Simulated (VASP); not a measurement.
# SiC (F-43m) in VASP: single point with PBE0

Aim: the single point of SiC with PBE0.

Program: VASP 6.6.1. These are calculated values, not measurements. Logs are shortened: lines on timing, memory, paths and dates and some standing lists are left out, and cuts for length are marked.

## 1. The cell of the first run

It takes space group F-43m (No. 216, cubic). The conventional cell has a = 4.357 Å, b = 4.357 Å, c = 4.357 Å, α = 90.00°, β = 90.00°, γ = 90.00°. Within 2.5 Å of Si (site symmetry -43m) lie 4 C at 1.89 Å. C (site symmetry -43m) has 4 Si at 1.89 Å within 2.5 Å.

## 2. Single point, PBE0

File POSCAR:

```
SiC
1.0
    0.0000000000      2.1784203317      2.1784203317
    2.1784203317      0.0000000000      2.1784203317
    2.1784203317      2.1784203317      0.0000000000
Si C
1 1
Direct
    0.0000000000      0.0000000000      0.0000000000
    0.2500000000      0.2500000000      0.2500000000
```

File INCAR.step1:

```
PREC     = Accurate       # precision mode
ENCUT    = 520            # plane-wave cutoff, eV
EDIFF    = 1E-5           # SCF threshold, eV
ISMEAR   = 0              # smearing method
SIGMA    = 0.01           # smearing width, eV
LREAL    = F              # projectors in reciprocal space
LASPH    = T              # aspherical terms in the spheres
NELM     = 120            # most SCF steps
ALGO     = Normal         # electronic algorithm
ISIF     = 2              # what is computed and relaxed
LWAVE    = T              # write WAVECAR
LCHARG   = F              # write CHGCAR
GGA      = PE             # functional
NBANDS   = 11             # bands
GGA_COMPAT= F
```

File INCAR.step2:

```
PREC     = Accurate       # precision mode
ENCUT    = 520            # plane-wave cutoff, eV
EDIFF    = 1E-6           # SCF threshold, eV
ISMEAR   = 0              # smearing method
SIGMA    = 0.01           # smearing width, eV
LREAL    = F              # projectors in reciprocal space
LASPH    = T              # aspherical terms in the spheres
NELM     = 120            # most SCF steps
ALGO     = Normal         # electronic algorithm
ISIF     = 2              # what is computed and relaxed
LWAVE    = F              # write WAVECAR
LCHARG   = F              # write CHGCAR
GGA      = PE             # functional
LHFCALC  = T              # exact exchange
AEXX     = 0.25           # exact-exchange fraction
PRECFOCK = Normal       
ISTART   = 1            
NBANDS   = 11             # bands
GGA_COMPAT= F
```

File KPOINTS:

```
regular mesh
0
Gamma
  8 8 8
```

Potentials or basis: VASP PAW PBE potentials, release 64 (Si, C).

Started as:

```bash
$ cat potpaw_PBE.64/Si/POTCAR potpaw_PBE.64/C/POTCAR > POTCAR
$ cp INCAR.step1 INCAR
$ mpirun -np 1 vasp_std > vasp.out
$ cp INCAR.step2 INCAR
$ mpirun -np 1 vasp_std > vasp.out
```

OUTCAR:

```text
PREC = Accurate
   ENCUT = 520
   EDIFF = 1E-6
   ISMEAR = 0
   LREAL = F
   LASPH = T
   NELM = 120
   ISIF = 2
   GGA = PE
   LHFCALC = T
   AEXX = 0.25
   PRECFOCK = Normal
   ISTART = 1

 ion  position               nearest neighbor table
   1  0.000  0.000  0.000-   2 1.89   2 1.89   2 1.89   2 1.89
   2  0.250  0.250  0.250-   1 1.89   1 1.89   1 1.89   1 1.89

  LATTYP: Found a face centered cubic cell.
 ALAT       =     4.3568406634

  Lattice vectors:

 A1 = (   0.0000000000,   2.1784203317,   2.1784203317)
 A2 = (   2.1784203317,   0.0000000000,   2.1784203317)
 A3 = (   2.1784203317,   2.1784203317,   0.0000000000)

Analysis of symmetry for initial positions (statically):
=====================================================================
 Subroutine PRICEL returns:
 Original cell was already a primitive cell.

 Routine SETGRP: Setting up the symmetry group for a
 face centered cubic supercell.

 Subroutine GETGRP returns: Found 24 space group operations
 (whereof 24 operations were pure point group operations)
 out of a pool of 48 trial point group operations.

The static configuration has the point symmetry T_d .

Analysis of symmetry for dynamics (positions and initial velocities):
=====================================================================
 Subroutine PRICEL returns:
 Original cell was already a primitive cell.

 Routine SETGRP: Setting up the symmetry group for a
 face centered cubic supercell.

 Subroutine GETGRP returns: Found 24 space group operations
 (whereof 24 operations were pure point group operations)
 out of a pool of 48 trial point group operations.

The dynamic configuration has the point symmetry T_d .

 Subroutine INISYM returns: Found 24 space group operations
 (whereof 24 operations are pure point group operations),
 and found     1 'primitive' translations

----------------------------------------------------------------------------------------

                                     Primitive cell

  volume of cell :      20.6755

  direct lattice vectors                    reciprocal lattice vectors
     0.000000000  2.178420332  2.178420332    -0.229524116  0.229524116  0.229524116
     2.178420332  0.000000000  2.178420332     0.229524116 -0.229524116  0.229524116
     2.178420332  2.178420332  0.000000000     0.229524116  0.229524116 -0.229524116

  length of vectors
     3.080751578  3.080751578  3.080751578     0.397547430  0.397547430  0.397547430

  position of ions in fractional coordinates (direct lattice)
     0.000000000  0.000000000  0.000000000
     0.250000000  0.250000000  0.250000000

  ion indices of the primitive-cell ions
   primitive index   ion index
                 1           1
                 2           2

----------------------------------------------------------------------------------------

 KPOINTS: regular mesh

Automatic generation of k-mesh.
 Grid dimensions read from file:
 generate k-points for:    8    8    8

 Generating k-lattice:

  Cartesian coordinates                     Fractional coordinates (reciprocal lattice)
    -0.028690514  0.028690514  0.028690514     0.125000000  0.000000000  0.000000000
     0.028690514 -0.028690514  0.028690514     0.000000000  0.125000000  0.000000000
     0.028690514  0.028690514 -0.028690514     0.000000000  0.000000000  0.125000000

  Length of vectors
     0.049693429  0.049693429  0.049693429

  Shift w.r.t. Gamma in fractional coordinates (k-lattice)
     0.000000000  0.000000000  0.000000000

 Subroutine IBZKPT returns following result:
 ===========================================

 Found     29 irreducible k-points:

 Following reciprocal coordinates:
            Coordinates               Weight
  0.000000  0.000000  0.000000      1.000000
  0.125000  0.000000  0.000000      8.000000
  0.250000  0.000000  0.000000      8.000000
  0.375000  0.000000  0.000000      8.000000
  0.500000  0.000000  0.000000      4.000000
  0.125000  0.125000  0.000000      6.000000
[... 16 lines left out ...]
  0.500000  0.250000  0.125000     48.000000
 -0.375000  0.250000  0.125000     24.000000
 [... further k-points ...]
   k-points           NKPTS =     29   k-points in BZ     NKDIM =    512   number of bands    NBANDS=     11
   number of dos      NEDOS =    301   number of ions     NIONS =      2
   total plane-waves  NPLWV =  13824
   dimension x,y,z NGX =    24 NGY =   24 NGZ =   24
   dimension x,y,z NGXF=    48 NGYF=   48 NGZF=   48
   ions per type =               1   1
   NGX,Y,Z   is equivalent  to a cutoff of  12.95, 12.95, 12.95 a.u.
   NGXF,Y,Z  is equivalent  to a cutoff of  25.90, 25.90, 25.90 a.u.
 SYSTEM =  unknown system
   PREC   = accura    normal or accurate (medium, high low for compatibility)
   ISTART =      1    job   : 0-new  1-cont  2-samecut
   ICHARG =      0    charge: 1-file 2-atom 10-const
   ISPIN  =      1    spin polarized calculation?
   LNONCOLLINEAR =      F non collinear calculations
   LSORBIT =      F    spin-orbit coupling
   LASPH  =      T    aspherical Exc in radial PAW
   ENCUT  =  520.0 eV  38.22 Ry    6.18 a.u.   5.73  5.73  5.73*2*pi/ulx,y,z
   NELM   =    120;   NELMIN=  2; NELMDL=  0     # of ELM steps
   EDIFF  = 0.1E-05   stopping-criterion for ELM
   LREAL  =      F    real-space projection
   EDIFFG = 0.1E-04   stopping-criterion for IOM
   NSW    =      0    number of steps for IOM
   IBRION =     -1    ionic relax: 0-MD 1-quasi-New 2-CG
   NFREE  =      0    steps in history (QN), initial steepest desc. (CG)
   ISIF   =      2    stress and relaxation
   ISYM   =      3    0-nonsym 1-usesym 2-fastsym
   POTIM  = 0.5000    time-step for ionic-motion
   TEBEG  =    0.0;   TEEND  =   0.0 temperature during run
   PSTRESS=    0.0 pullay stress
   NELECT =       8.0000    total number of electrons
   NUPDOWN=      -1.0000    fix difference up-down
   EMIN   =  10.00;   EMAX   =-10.00  energy-range for DOS
   EFERMI =   0.00;   METHOD = LEGACY
   ISMEAR =     0;   SIGMA  =   0.01  broadening in eV -4-tet -1-fermi 0-gaus
   EFERMI_NEDOS =   21; number of points for ismear=-14 and -15
   IALGO  =     38    algorithm
   IMIX   =      1    mixing-type and parameters
     AMIX     =   0.40;   BMIX     =  1.00
     AMIX_MAG =   1.60;   BMIX_MAG =  1.00
  volume/ion in A,a.u.               =      10.34        69.76
  Fermi-wavevector in a.u.,A,eV,Ry     =   1.192943  2.254336 19.362639  1.423114
  Thomas-Fermi vector in A             =   2.328970
   LORBIT       =      0    0 simple, 1 ext, 2 COOP (PROOUT), +10 PAW based schemes
   GGA     = PE    functional components
   LHFCALC =     T    Hartree Fock is set to
   PRECFOCK=normal    Normal, Fast or Accurate (Low or Medium for compatibility)
   ENCUT4O =  -1.0   cutoff for four orbital integrals eV
   NKREDX  =     1    reduce k-point grid by
   NKREDY  =     1    reduce k-point grid by
   NKREDZ  =     1    reduce k-point grid by
   AEXX    =    0.2500 exact exchange contribution
   HFSCREEN=    0.0000 screening length (either q_TF or 0.3 A-1)
   HFSCREENC=   0.0000 screening length for correlation (either q_TF or 0.3 A-1)
   ENCUTFOCK=  -1.0 apply spherical cutoff to Coloumb kernel
   IVDW    =     0    specifies the selected vdW correction
   LEPSILON=     F    determine dielectric tensor
   LRPA    =     F    only Hartree local field effects (RPA)
 non-spin polarized calculation
 Gauss-broadening in eV      SIGMA  =   0.01
  energy-cutoff  :      520.00
  volume of cell :       20.68
 maximum number of plane-waves:       568
  NGX = 18; NGY = 18; NGZ = 18

 number of electron       8.0000001 magnetization

 Free energy of the ion-electron system (eV)
  ---------------------------------------------------
  ext. energy  EPLUGINS =         0.00000000
  ---------------------------------------------------
  free energy    TOTEN  =       -18.47733134 eV

  energy without entropy =      -18.47733134  energy(sigma->0) =      -18.47733134

 E-fermi :   7.2742     XC(G=0):  -8.9531

 val. band max:        7.1211362985   @ k =   0.0000   0.0000   0.0000
 cond. band min:      10.0837352718   @ k =   0.5000   0.5000   0.0000
 fundamental gap:      2.9625989732
 Fermi energy:         7.2742147231

 k-point     1 :       0.0000    0.0000    0.0000
  band No.  band energies     occupation
      1      -9.9270      2.00000
      2       7.1211      2.00000
      3       7.1211      2.00000
      4       7.1211      2.00000
      5      15.4167      0.00000
      6      16.4654      0.00000
      7      16.4654      0.00000
      8      16.4654      0.00000
      9      23.9887      0.00000
     10      23.9887      0.00000
     11      25.8724      0.00000

 k-point     2 :       0.1250    0.0000    0.0000
  band No.  band energies     occupation
      1      -9.5956      2.00000
      2       5.4967      2.00000
      3       6.9013      2.00000
      4       6.9013      2.00000
      5      15.6230      0.00000
      6      16.8556      0.00000
      7      16.8556      0.00000
      8      17.0948      0.00000
      9      22.6707      0.00000
     10      22.6707      0.00000
     11      25.4326      0.00000

 k-point     3 :       0.2500    0.0000    0.0000
  band No.  band energies     occupation
      1      -8.6265      2.00000
      2       2.3787      2.00000
      3       6.4539      2.00000
      4       6.4539      2.00000
      5      15.0939      0.00000
      6      17.1235      0.00000
      7      17.1235      0.00000
      8      18.7814      0.00000
      9      22.5150      0.00000
     10      22.5150      0.00000
     11      24.4928      0.00000

 k-point     4 :       0.3750    0.0000    0.0000
  band No.  band energies     occupation
      1      -7.1573      2.00000
      2      -0.6507      2.00000
      3       6.0900      2.00000
      4       6.0900      2.00000
      5      14.6597      0.00000
      6      16.6404      0.00000
      7      16.6404      0.00000
      8      19.4537      0.00000
      9      24.6811      0.00000
     10      24.6811      0.00000
     11      25.0228      0.00000
[... 239 lines left out ...]
 k-point    22 :       0.3750    0.2500    0.1250
  band No.  band energies     occupation
      1      -7.7839      2.00000
      2       2.1563      2.00000
      3       3.9894      2.00000
      4       5.7263      2.00000
      5      14.3944      0.00000
      6      16.8260      0.00000
      7      17.7171      0.00000
      8      19.4980      0.00000
      9      21.7434      0.00000
     10      25.6159      0.00000
     11      29.0267      0.00000

 k-point    23 :       0.5000    0.2500    0.1250
  band No.  band energies     occupation
      1      -6.3739      2.00000
      2      -0.0775      2.00000
      3       3.1705      2.00000
      4       5.0210      2.00000
      5      14.3275      0.00000
      6      16.7761      0.00000
      7      18.5472      0.00000
      8      19.8889      0.00000
      9      23.0037      0.00000
     10      26.1649      0.00000
     11      28.9362      0.00000

 k-point    24 :      -0.3750    0.2500    0.1250
  band No.  band energies     occupation
      1      -5.3652      2.00000
      2      -1.5035      2.00000
      3       3.0433      2.00000
      4       4.6545      2.00000
      5      14.2617      0.00000
      6      16.4384      0.00000
      7      19.5885      0.00000
      8      20.5243      0.00000
      9      22.9809      0.00000
     10      25.8752      0.00000
     11      28.9197      0.00000

 [... further k-points ...]

------------------------ aborting loop because EDIFF is reached ----------------------------------------

  FORCE on cell =-STRESS in cart. coord.  units (eV):
  Direction    XX          YY          ZZ          XY          YZ          ZX
  --------------------------------------------------------------------------------------
  -------------------------------------------------------------------------------------
  Total       -0.2322642     -0.2322642     -0.2322642      0.0000000     -0.0000000      0.0000000
  in kB      -17.9985657    -17.9985657    -17.9985657      0.0000000     -0.0000000      0.0000000
  external PRESSURE =     -17.9985657 kB  Pullay stress =       0.0000000 kB

 VOLUME and BASIS-vectors are now :
 -----------------------------------------------------------------------------
  energy-cutoff  :      520.00
  volume of cell :       20.68
      direct lattice vectors                 reciprocal lattice vectors
     0.000000000  2.178420332  2.178420332    -0.229524116  0.229524116  0.229524116
     2.178420332  0.000000000  2.178420332     0.229524116 -0.229524116  0.229524116
     2.178420332  2.178420332  0.000000000     0.229524116  0.229524116 -0.229524116

 POSITION                                       TOTAL-FORCE (eV/Angst)
 -----------------------------------------------------------------------------------
      0.00000      0.00000      0.00000        -0.000000     -0.000000     -0.000000
      1.08921      1.08921      1.08921         0.000000      0.000000      0.000000
 -----------------------------------------------------------------------------------
    total drift:                                0.000000      0.000000      0.000000

  FREE ENERGIE OF THE ION-ELECTRON SYSTEM (eV)
  ---------------------------------------------------
  free  energy   TOTEN  =       -18.4773313442 eV

  energy  without entropy=      -18.4773313442  energy(sigma->0) =      -18.47733134
```

Wall time 44 min (1 thread of Intel Xeon 8259CL, shared host); peak memory 0.16 GiB.

What came out:

```
Free energy            : -18.4773 eV
Pressure               : -1.8 GPa
Band gap on the k mesh : 2.96 eV (least direct gap 6.48 eV)
```

Levels at points of the mesh, in eV from the valence-band top:
| k point | band 1 | band 2 | band 3 | band 4 | band 5 | band 6 | band 7 | band 8 |
| --- | --- | --- | --- | --- | --- | --- | --- | --- |
| (0.00, 0.00, 0.00) | -17.05 | 0.00 | 0.00 | 0.00 | 8.30 | 9.34 | 9.34 | 9.34 |
| (0.50, 0.00, 0.00) | -13.19 | -9.41 | -1.16 | -1.16 | 7.39 | 9.24 | 9.24 | 12.33 |
| (0.50, 0.50, 0.00) | -11.62 | -8.59 | -3.51 | -3.51 | 2.96 | 6.12 | 16.73 | 16.73 |

Caveat: the PAW data sets were made with another functional, which shifts forces and pressure a little.
